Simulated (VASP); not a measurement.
# Mn (Pm-3m) in VASP: further runs

Mn is run at these levels: PBEsol; tasks: single point.

All numbers are computed with VASP 6.6.1; they aren't measurements. Logs are shortened: lines on timing, memory, paths and dates and some standing lists are left out, and cuts for length are marked.

### 1 The cell of the first run

The structure is cubic, space group Pm-3m (No. 221). The conventional cell has a = 2.159 Å, b = 2.159 Å, c = 2.159 Å, α = 90.00°, β = 90.00°, γ = 90.00°. Within 2.9 Å of Mn (site symmetry m-3m) lie 6 Mn at 2.16 Å.

This isn't the form of Mn at room conditions, which is a 58-atom cubic cell.

### 2 Single point, PBEsol, collinear spin, ferromagnetic start (10.06 Å³/atom)

INCAR reads:

```
SYSTEM = Mn
PREC = Accurate
ENCUT = 500
EDIFF = 1E-6
ISMEAR = -1
SIGMA = 0.05
LREAL = .False.
LASPH = .True.
NELM = 200
ALGO = Normal
ISIF = 2
LWAVE = .False.
LCHARG = .False.
ISPIN = 2
MAGMOM = 0.234
LORBIT = 11
LMAXMIX = 4
GGA = PS
NBANDS = 16
GGA_COMPAT = .False.
```

KPOINTS reads:

```
regular mesh
0
Gamma
  16 16 16
  0 0 0
```

POSCAR reads:

```
Mn
1.0
    2.1589768073      0.0000000000      0.0000000000
    0.0000000000      2.1589768073      0.0000000000
    0.0000000000      0.0000000000      2.1589768073
Mn
1
Direct
    0.0000000000      0.0000000000      0.0000000000
```

Potentials or basis: VASP PAW PBE potentials, release 64 (Mn_pv).

Command:

```console
cat potpaw_PBE.64/Mn_pv/POTCAR > POTCAR
mpirun -np 1 vasp_std > vasp.out
```

OUTCAR:

```text
SYSTEM = Mn
   PREC = Accurate
   ENCUT = 500
   EDIFF = 1E-6
   ISMEAR = -1
   LREAL = .False.
   LASPH = .True.
   NELM = 200
   ISIF = 2
   ISPIN = 2
   LORBIT = 11
   GGA = PS

 ion  position               nearest neighbor table
   1  0.000  0.000  0.000-

  LATTYP: Found a simple cubic cell.
 ALAT       =     2.1589768073

  Lattice vectors:

 A1 = (   2.1589768073,   0.0000000000,   0.0000000000)
 A2 = (   0.0000000000,   2.1589768073,   0.0000000000)
 A3 = (   0.0000000000,   0.0000000000,   2.1589768073)

Analysis of symmetry for initial positions (statically):
=====================================================================
 Subroutine PRICEL returns:
 Original cell was already a primitive cell.

 Routine SETGRP: Setting up the symmetry group for a
 simple cubic supercell.

 Subroutine GETGRP returns: Found 48 space group operations
 (whereof 48 operations were pure point group operations)
 out of a pool of 48 trial point group operations.

The static configuration has the point symmetry O_h .

Analysis of symmetry for dynamics (positions and initial velocities):
=====================================================================
 Subroutine PRICEL returns:
 Original cell was already a primitive cell.

 Routine SETGRP: Setting up the symmetry group for a
 simple cubic supercell.

 Subroutine GETGRP returns: Found 48 space group operations
 (whereof 48 operations were pure point group operations)
 out of a pool of 48 trial point group operations.

The dynamic configuration has the point symmetry O_h .

Analysis of structural, dynamic, and magnetic symmetry:
=====================================================================
 Subroutine PRICEL returns:
 Original cell was already a primitive cell.

 Routine SETGRP: Setting up the symmetry group for a
 simple cubic supercell.

 Subroutine GETGRP returns: Found 48 space group operations
 (whereof 48 operations were pure point group operations)
 out of a pool of 48 trial point group operations.

The overall configuration has the point symmetry O_h .

 Subroutine INISYM returns: Found 48 space group operations
 (whereof 48 operations are pure point group operations),
 and found     1 'primitive' translations

----------------------------------------------------------------------------------------

                                     Primitive cell

  volume of cell :      10.0634

  direct lattice vectors                    reciprocal lattice vectors
     2.158976807  0.000000000  0.000000000     0.463182373  0.000000000  0.000000000
     0.000000000  2.158976807  0.000000000     0.000000000  0.463182373  0.000000000
     0.000000000  0.000000000  2.158976807     0.000000000  0.000000000  0.463182373

  length of vectors
     2.158976807  2.158976807  2.158976807     0.463182373  0.463182373  0.463182373

  position of ions in fractional coordinates (direct lattice)
     0.000000000  0.000000000  0.000000000

  ion indices of the primitive-cell ions
   primitive index   ion index
                 1           1

----------------------------------------------------------------------------------------

 KPOINTS: regular mesh

Automatic generation of k-mesh.
 Grid dimensions read from file:
 generate k-points for:   16   16   16

 Generating k-lattice:

  Cartesian coordinates                     Fractional coordinates (reciprocal lattice)
     0.028948898  0.000000000  0.000000000     0.062500000  0.000000000  0.000000000
     0.000000000  0.028948898  0.000000000     0.000000000  0.062500000  0.000000000
     0.000000000  0.000000000  0.028948898     0.000000000  0.000000000  0.062500000

  Length of vectors
     0.028948898  0.028948898  0.028948898

  Shift w.r.t. Gamma in fractional coordinates (k-lattice)
     0.000000000  0.000000000  0.000000000

 Subroutine IBZKPT returns following result:
 ===========================================

 Found    165 irreducible k-points:

 Following reciprocal coordinates:
            Coordinates               Weight
  0.000000  0.000000  0.000000      1.000000
  0.062500  0.000000  0.000000      6.000000
  0.125000  0.000000  0.000000      6.000000
  0.187500  0.000000  0.000000      6.000000
  0.250000  0.000000  0.000000      6.000000
  0.312500  0.000000  0.000000      6.000000
[... 16 lines left out ...]
  0.437500  0.125000  0.000000     24.000000
  0.500000  0.125000  0.000000     12.000000
 [... further k-points ...]
   k-points           NKPTS =    165   k-points in BZ     NKDIM =    165   number of bands    NBANDS=     16
   number of dos      NEDOS =    301   number of ions     NIONS =      1
   total plane-waves  NPLWV =   4096
   dimension x,y,z NGX =    16 NGY =   16 NGZ =   16
   dimension x,y,z NGXF=    32 NGYF=   32 NGZF=   32
   ions per type =               1
   NGX,Y,Z   is equivalent  to a cutoff of  12.32, 12.32, 12.32 a.u.
   NGXF,Y,Z  is equivalent  to a cutoff of  24.64, 24.64, 24.64 a.u.
 SYSTEM =  Mn
   PREC   = accura    normal or accurate (medium, high low for compatibility)
   ISTART =      0    job   : 0-new  1-cont  2-samecut
   ICHARG =      2    charge: 1-file 2-atom 10-const
   ISPIN  =      2    spin polarized calculation?
   LNONCOLLINEAR =      F non collinear calculations
   LSORBIT =      F    spin-orbit coupling
   LASPH  =      T    aspherical Exc in radial PAW
   ENCUT  =  500.0 eV  36.75 Ry    6.06 a.u.   3.94  3.94  3.94*2*pi/ulx,y,z
   NELM   =    200;   NELMIN=  2; NELMDL= -5     # of ELM steps
   EDIFF  = 0.1E-05   stopping-criterion for ELM
   LREAL  =      F    real-space projection
   EDIFFG = 0.1E-04   stopping-criterion for IOM
   NSW    =      0    number of steps for IOM
   IBRION =     -1    ionic relax: 0-MD 1-quasi-New 2-CG
   NFREE  =      0    steps in history (QN), initial steepest desc. (CG)
   ISIF   =      2    stress and relaxation
   ISYM   =      2    0-nonsym 1-usesym 2-fastsym
   POTIM  = 0.5000    time-step for ionic-motion
   TEBEG  =    0.0;   TEEND  =   0.0 temperature during run
   PSTRESS=    0.0 pullay stress
   NELECT =      13.0000    total number of electrons
   NUPDOWN=      -1.0000    fix difference up-down
   EMIN   =  10.00;   EMAX   =-10.00  energy-range for DOS
   EFERMI =   0.00;   METHOD = LEGACY
   ISMEAR =    -1;   SIGMA  =   0.05  broadening in eV -4-tet -1-fermi 0-gaus
   EFERMI_NEDOS =   21; number of points for ismear=-14 and -15
   IALGO  =     38    algorithm
   IMIX   =      4    mixing-type and parameters
     AMIX     =   0.40;   BMIX     =  1.00
     AMIX_MAG =   1.60;   BMIX_MAG =  1.00
  volume/ion in A,a.u.               =      10.06        67.91
  Fermi-wavevector in a.u.,A,eV,Ry     =   1.782959  3.369304 43.252132  3.178942
  Thomas-Fermi vector in A             =   2.847243
   LORBIT       =     11    0 simple, 1 ext, 2 COOP (PROOUT), +10 PAW based schemes
   GGA     = PS    functional components
   LHFCALC =     F    Hartree Fock is set to
   AEXX    =    0.0000 exact exchange contribution
   IVDW    =     0    specifies the selected vdW correction
   LEPSILON=     F    determine dielectric tensor
   LRPA    =     F    only Hartree local field effects (RPA)
 spin polarized calculation
  energy-cutoff  :      500.00
  volume of cell :       10.06
 maximum number of plane-waves:       280
 NGX is ok and might be reduce to    16

 number of electron      13.0000036 magnetization       0.0014652

 Free energy of the ion-electron system (eV)
  ---------------------------------------------------
  ext. energy  EPLUGINS =         0.00000000
  ---------------------------------------------------
  free energy    TOTEN  =        -8.62254884 eV

  energy without entropy =       -8.60969953  energy(sigma->0) =       -8.61612418

 E-fermi :  11.7382     XC(G=0): -14.4639

 val. band max:       11.7371040567   @ k =   0.4375   0.3750   0.2500
 cond. band min:      11.7381921097   @ k =   0.4375   0.3750   0.2500
 fundamental gap:      0.0010880530
 Fermi energy:        11.7381513773

 spin component 1

 k-point     1 :       0.0000    0.0000    0.0000
  band No.  band energies     occupation
      1     -35.7497      1.00000
      2     -35.7497      1.00000
      3     -35.7497      1.00000
      4       2.9056      1.00000
      5       7.1546      1.00000
      6       7.1546      1.00000
[... 8 lines left out ...]
     15      42.5285      0.00000
     16      46.0526      0.00000

 k-point     2 :       0.0625    0.0000    0.0000
  band No.  band energies     occupation
      1     -35.8076      1.00000
      2     -35.7448      1.00000
      3     -35.7448      1.00000
      4       3.0533      1.00000
      5       7.1869      1.00000
      6       7.2685      1.00000
[... 8 lines left out ...]
     15      42.7971      0.00000
     16      46.5177      0.00000
[... 387 lines left out ...]
      5       8.4529      1.00000
      6       9.2221      1.00000
[... 8 lines left out ...]
     15      43.5432      0.00000
     16      47.3526      0.00000

 k-point    24 :       0.5000    0.1250    0.0000
  band No.  band energies     occupation
      1     -37.1649      1.00000
      2     -35.8249      1.00000
      3     -35.6007      1.00000
      4       8.0109      1.00000
      5       8.6819      1.00000
      6       8.8870      1.00000
[... 8 lines left out ...]
     15      45.0683      0.00000
     16      45.5146      0.00000

 [... further k-points ...]

 spin component 2

 k-point     1 :       0.0000    0.0000    0.0000
  band No.  band energies     occupation
      1     -35.7480      1.00000
      2     -35.7480      1.00000
      3     -35.7480      1.00000
      4       2.9059      1.00000
      5       7.1555      1.00000
      6       7.1555      1.00000
[... 8 lines left out ...]
     15      42.5305      0.00000
     16      46.0535      0.00000

 k-point     2 :       0.0625    0.0000    0.0000
  band No.  band energies     occupation
      1     -35.8059      1.00000
      2     -35.7430      1.00000
      3     -35.7430      1.00000
      4       3.0536      1.00000
      5       7.1878      1.00000
      6       7.2694      1.00000
[... 8 lines left out ...]
     15      42.7992      0.00000
     16      46.5184      0.00000
[... 387 lines left out ...]
      5       8.4538      1.00000
      6       9.2231      1.00000
[... 8 lines left out ...]
     15      43.5456      0.00000
     16      47.3530      0.00000

 k-point    24 :       0.5000    0.1250    0.0000
  band No.  band energies     occupation
      1     -37.1632      1.00000
      2     -35.8232      1.00000
      3     -35.5989      1.00000
      4       8.0117      1.00000
      5       8.6828      1.00000
      6       8.8880      1.00000
[... 8 lines left out ...]
     15      45.0688      0.00000
     16      45.5150      0.00000

 [... further k-points ...]
[... 5 lines left out ...]
  --------------------------------------------------------------------------------------
  -------------------------------------------------------------------------------------
  Total        2.5098250      2.5098250      2.5098250     -0.0000000      0.0000000     -0.0000000
  in kB      399.5858462    399.5858462    399.5858462     -0.0000000      0.0000000     -0.0000000
  external PRESSURE =     399.5858462 kB  Pullay stress =       0.0000000 kB

 VOLUME and BASIS-vectors are now :
 -----------------------------------------------------------------------------
  energy-cutoff  :      500.00
  volume of cell :       10.06
      direct lattice vectors                 reciprocal lattice vectors
     2.158976807  0.000000000  0.000000000     0.463182373  0.000000000  0.000000000
     0.000000000  2.158976807  0.000000000     0.000000000  0.463182373  0.000000000
     0.000000000  0.000000000  2.158976807     0.000000000  0.000000000  0.463182373

 POSITION                                       TOTAL-FORCE (eV/Angst)
 -----------------------------------------------------------------------------------
      0.00000      0.00000      0.00000         0.000000      0.000000      0.000000
 -----------------------------------------------------------------------------------
    total drift:                                0.000000     -0.000000      0.000000

  FREE ENERGIE OF THE ION-ELECTRON SYSTEM (eV)
  ---------------------------------------------------
  free  energy   TOTEN  =        -8.6225488357 eV

  energy  without entropy=       -8.6096995279  energy(sigma->0) =       -8.61612418

 total charge

# of ion       s       p       d       tot
------------------------------------------
    1        0.480   6.405   5.472  12.358

 magnetization (x)

# of ion       s       p       d       tot
------------------------------------------
    1       -0.000  -0.000   0.001   0.001
```

Wall time 24 s (1 thread of Intel Xeon 8481C, shared host); peak memory 0.15 GiB.

What came out:

```
Free energy                                           : -8.6225 eV
Pressure                                              : 40.0 GPa
Net moment                                            : 0.00 μB per cell
Valence electrons inside the program's atomic spheres : Mn 12.36
```

Levels at points of the mesh, in eV from the Fermi level:
Spin up:
```csv
k point,band 3,band 4,band 5,band 6,band 7,band 8,band 9,band 10
"(0.00, 0.00, 0.00)",-47.49,-8.83,-4.58,-4.58,2.09,2.09,2.09,22.54
"(0.50, 0.00, 0.00)",-47.36,-4.09,-3.67,-1.19,-0.26,-0.26,2.30,8.21
"(0.50, 0.50, 0.00)",-47.23,-6.28,-2.68,0.25,0.25,3.67,7.01,7.01
"(0.50, 0.50, 0.50)",-48.51,-4.35,-4.35,-4.35,3.80,3.80,12.08,16.57
```
Spin down:
```
           k point  band 2  band 3  band 4  band 5  band 6  band 7  band 8  band 9  band 10  band 11
(0.00, 0.00, 0.00)  -47.49  -47.49   -8.83   -4.58   -4.58    2.09    2.09    2.09    22.54    22.54
(0.50, 0.00, 0.00)  -47.35  -47.35   -4.09   -3.67   -1.19   -0.25   -0.25    2.31     8.21    23.70
(0.50, 0.50, 0.00)  -48.71  -47.23   -6.28   -2.67    0.25    0.25    3.67    7.01     7.01    14.24
(0.50, 0.50, 0.50)  -48.51  -48.51   -4.35   -4.35   -4.35    3.80    3.80   12.08    16.58    16.58
```

Caveat: the cell stands under pressure; the PAW data sets were made with another functional, which shifts forces and pressure a little.

### 3 Single point, PBEsol, collinear spin, ferromagnetic start (12.81 Å³/atom)

This run uses another cell than the first one, of 12.81 Å³/atom.

INCAR reads:

```
SYSTEM = Mn
ALGO = Normal
EDIFF = 1E-6
ENCUT = 500
GGA = PS
GGA_COMPAT = .False.
ISIF = 2
ISMEAR = -1
ISPIN = 2
LASPH = .True.
LCHARG = .True.
LELF = .True.
LMAXMIX = 4
LORBIT = 11
LREAL = .False.
LVHAR = .True.
LWAVE = .False.
MAGMOM = 0.234
NBANDS = 16
NELM = 200
PREC = Accurate
SIGMA = 0.05
```

KPOINTS reads:

```
k-points
0
Gamma
  16 16 16
  0 0 0
```

POSCAR reads:

```
Mn
1.0
    2.3396977665      0.0000000000      0.0000000000
    0.0000000000      2.3396977665      0.0000000000
    0.0000000000      0.0000000000      2.3396977665
Mn
1
Direct
    0.0000000000      0.0000000000      0.0000000000
```

Potentials or basis: VASP PAW PBE potentials, release 64 (Mn_pv).

Command:

```console
cat potpaw_PBE.64/Mn_pv/POTCAR > POTCAR
mpirun -np 1 vasp_std > vasp.out
```

OUTCAR:

```text
SYSTEM = Mn
   EDIFF = 1E-6
   ENCUT = 500
   GGA = PS
   ISIF = 2
   ISMEAR = -1
   ISPIN = 2
   LASPH = .True.
   LORBIT = 11
   LREAL = .False.
   NELM = 200
   PREC = Accurate

 ion  position               nearest neighbor table
   1  0.000  0.000  0.000-

  LATTYP: Found a simple cubic cell.
 ALAT       =     2.3396977665

  Lattice vectors:

[... 1113 lines left out ...]
     16      40.2310      0.00000

 [... further k-points ...]
[... 5 lines left out ...]
  --------------------------------------------------------------------------------------
  -------------------------------------------------------------------------------------
  Total       -1.5334262     -1.5334262     -1.5334262      0.0000000     -0.0000000      0.0000000
  in kB     -191.8201297   -191.8201297   -191.8201297      0.0000000     -0.0000000      0.0000000
  external PRESSURE =    -191.8201297 kB  Pullay stress =       0.0000000 kB

 VOLUME and BASIS-vectors are now :
 -----------------------------------------------------------------------------
  energy-cutoff  :      500.00
  volume of cell :       12.81
      direct lattice vectors                 reciprocal lattice vectors
     2.339697767  0.000000000  0.000000000     0.427405631  0.000000000  0.000000000
     0.000000000  2.339697767  0.000000000     0.000000000  0.427405631  0.000000000
     0.000000000  0.000000000  2.339697767     0.000000000  0.000000000  0.427405631

 POSITION                                       TOTAL-FORCE (eV/Angst)
 -----------------------------------------------------------------------------------
      0.00000      0.00000      0.00000         0.000000      0.000000      0.000000
 -----------------------------------------------------------------------------------
    total drift:                                0.000000      0.000000      0.000000

  FREE ENERGIE OF THE ION-ELECTRON SYSTEM (eV)
  ---------------------------------------------------
  free  energy   TOTEN  =        -8.6871651403 eV

  energy  without entropy=       -8.6732406418  energy(sigma->0) =       -8.68020289

 total charge

# of ion       s       p       d       tot
------------------------------------------
    1        0.404   6.278   5.202  11.884

 magnetization (x)

# of ion       s       p       d       tot
------------------------------------------
    1       -0.001  -0.003   0.651   0.647
```

stdout:

```text
POSCAR found type information on POSCAR Mn
 POSCAR found :  1 types and       1 ions
 scaLAPACK will be used
 -----------------------------------------------------------------------------
|                                                                             |
|                                                                             |
|     You enforced a specific xc type in the INCAR file but a different       |
|     I HOPE YOU KNOW WHAT YOU ARE DOING!                                     |
|                                                                             |
 -----------------------------------------------------------------------------

 LDA part: xc-table for (Slater+PW92), standard interpolation
 POSCAR, INCAR and KPOINTS ok, starting setup
 FFT: planning ... GRIDC
 FFT: planning ... GRID_SOFT
 FFT: planning ... GRID
 WAVECAR not read
 entering main loop
```

Wall time 75 s (1 thread of Intel Xeon 8481C, shared host); peak memory 0.16 GiB.

Results:

| Property | Result |
| --- | --- |
| Free energy | -8.6872 eV |
| Pressure | -19.2 GPa |
| Net moment | 0.65 μB per cell |
| Site moments | Mn +0.65 μB |
| Valence electrons inside the program's atomic spheres | Mn 11.88 |

Caveat: the cell stands under tension; the PAW data sets were made with another functional, which shifts forces and pressure a little.
